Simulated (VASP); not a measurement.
The system is I.

```
I
1.0
     0.00000    2.36560    3.90984
     2.19225    0.00000    3.90984
     2.19225    2.36560    0.00000
I
1
Direct
  0.00000 0.00000 0.00000
```

- Program: VASP 6.6.1
- Task: relaxation of cell and atoms
- Functional: revPBE
- Potentials or basis: VASP PAW PBE potentials, release 64 (I)
- Cutoff: 600 eV
- k mesh: 9 × 9 × 9
- Occupations: fermi-dirac, width 0.05 eV
- Spin: no spin polarisation

At the start: pressure 1.4 GPa; volume 40.55 Å³/atom.

Problem. How do energy, volume and symmetry change on relaxing?

Solution. Over 15 steps the energy falls by 69.4 meV/atom and the volume is 66.87 Å³/atom (+64.9 %); space group Fmmm (No. 69, to 0.1 Å) before, I4/mmm (No. 139, to 0.1 Å).

Step by step:
```
step  energy change (eV)  largest force (eV/Å)  pressure (GPa)  volume (Å³)
   1              0.0000                0.0000            1.44        40.55
   2             -0.0126                0.0000            0.31        42.72
   3             -0.0141                0.0000           -0.24        44.06
   4             -0.0252                0.0000           -0.21        45.28
   5             -0.0478                0.0000           -0.06        48.87
   6             -0.0652                0.0000            0.29        55.79
   7             -0.0660                0.0000            0.39        57.65
   8             -0.0623                0.0000           -0.61        64.09
   9             -0.0680                0.0000           -0.03        59.94
  10             -0.0680                0.0000           -0.03        59.89
  11             -0.0683                0.0000           -0.03        60.60
  12             -0.0689                0.0000           -0.04        62.74
  13             -0.0693                0.0000           -0.06        67.00
  14             -0.0663                0.0000            0.47        65.84
  15             -0.0694                0.0000            0.00        66.87
```

Final structure:
```xyz
1
Lattice="0.0000 2.3061 6.2612 2.3155 0.0000 6.2612 2.3155 2.3061 0.0000" Properties=species:S:1:pos:R:3 pbc="T T T"
I     0.0000    0.0000    0.0000
```

Caveat: the volume moved by over 15 % at a fixed basis, so the end points are rough; the PAW data sets were made with another functional, which shifts forces and pressure a little; an odd number of electrons without spin polarisation forces a metal; a magnetic or distorted state may lie lower.

The revPBE cell relaxation behind this took 6.2 min on one MPI rank of Intel Xeon 6975P-C (Granite Rapids). Launch command: `mpirun -np 1 vasp_std > vasp.out`. The host was shared with other jobs, which can slow a run.
